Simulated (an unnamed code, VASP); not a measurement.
**One calculation of ZrO2, two programs**

INCAR

```
SYSTEM = ZrO2
  ALGO = Normal
  EDIFF = 1E-6
  ENCUT = 600
  GGA = PE
  GGA_COMPAT = .False.
  ISIF = 2
  ISMEAR = -1
  IVDW = 12
  LASPH = .True.
  LCHARG = .False.
  LREAL = .False.
  LWAVE = .False.
  NBANDS = 60
  NELM = 120
  PREC = Accurate
  SIGMA = 0.05
```

Contents of KPOINTS:

```
k-points
0
Gamma
  5 5 5
  0 0 0
```

File POSCAR:

```
ZrO2
1.0
    5.1487000000      0.0000000000      0.0000000000
    0.0000000000      5.2023000000      0.0000000000
   -0.8477618041      0.0000000000      5.2551587544
Zr O
4 8
Direct
    0.2762000000      0.4603000000      0.7090000000
    0.7238000000      0.9603000000      0.7910000000
    0.7238000000      0.5397000000      0.2910000000
    0.2762000000      0.0397000000      0.2090000000
    0.0694000000      0.1685000000      0.8463000000
    0.9306000000      0.6685000000      0.6537000000
    0.9306000000      0.8315000000      0.1537000000
    0.0694000000      0.3315000000      0.3463000000
    0.4490000000      0.7441000000      0.9792000000
    0.5510000000      0.2441000000      0.5208000000
    0.5510000000      0.2559000000      0.0208000000
    0.4490000000      0.7559000000      0.4792000000
```

input.yaml

```yaml
crystal:
  lattice:
    - [5.1487, 0.0, 0.0]
    - [0.0, 5.2023, 0.0]
    - [-0.8477618041, 0.0, 5.2551587544]
  atoms:
    - { symbol: Zr, position: [0.2762, 0.4603, 0.709] }
    - { symbol: Zr, position: [0.7238, 0.9603, 0.791] }
    - { symbol: Zr, position: [0.7238, 0.5397, 0.291] }
    - { symbol: Zr, position: [0.2762, 0.0397, 0.209] }
    - { symbol: O, position: [0.0694, 0.1685, 0.8463] }
    - { symbol: O, position: [0.9306, 0.6685, 0.6537] }
    - { symbol: O, position: [0.9306, 0.8315, 0.1537] }
    - { symbol: O, position: [0.0694, 0.3315, 0.3463] }
    - { symbol: O, position: [0.449, 0.7441, 0.9792] }
    - { symbol: O, position: [0.551, 0.2441, 0.5208] }
    - { symbol: O, position: [0.551, 0.2559, 0.0208] }
    - { symbol: O, position: [0.449, 0.7559, 0.4792] }
hamiltonian:
  xc: pbe
  pseudopotentials: { kind: paw }
  dispersion: d3bj
kpoints:
  mp_grid: { grid: [5, 5, 5] }
scf:
  occupations: { method: fermi_dirac, width: 0.05 }
output:
  forces: true
  stress: true
  eigenvalues: true
  write_density: true
  write_potential: true
  elf: true
  volumetric_format: npy
```

Alike in both runs: task single point; functional PBE; dispersion D3(BJ); k mesh 5 × 5 × 5; occupations fermi-dirac, width 0.05 eV; no spin polarisation.

|  | VASP | unnamed code |
| --- | --- | --- |
| version | VASP 6.6.1 | unnamed code |
| potentials or method | VASP PAW PBE potentials, release 64 (Zr_sv, O) | unnamed-code PAW |
| plane-wave cutoff (eV) | 600 | 420 |
| valence electrons in the cell | 96 | 96 |

|  | VASP | unnamed code | unnamed code less VASP |
| --- | --- | --- | --- |
| gap on the k mesh at the Fermi level (eV) | 3.69 | 3.69 | +0.005 |
| least direct gap on the mesh (eV) | 3.74 | 3.75 | +0.005 |
| pressure (GPa) | 1.5 | 1.4 | -0.12 |
| traceless stress, the component that is largest in VASP (GPa) | 0.35 | 0.36 | +0.007 |
| rms of the force components (eV/Å) | 0.071 | 0.070 | -0.0002 |

Atom by atom the forces differ by 0.007 eV/Å (rms over components).

Noted on the unnamed code's run: odd divisions of the mesh miss points on the zone boundary, where band edges often lie, so the gap on the mesh can be too wide.

Time and hardware:

- unnamed code: 12 s of wall time on 2 threads of an Arm Neoverse V2, started by `dft run input.yaml --threads 2 --pin off --max-ram 5120MiB --backend cpu --events-out ev --progress --plain --runs-dir out`.

Each run was timed once on a shared host, so it is rough. A run may also have computed things that aren't shown. The unnamed code was a development build.
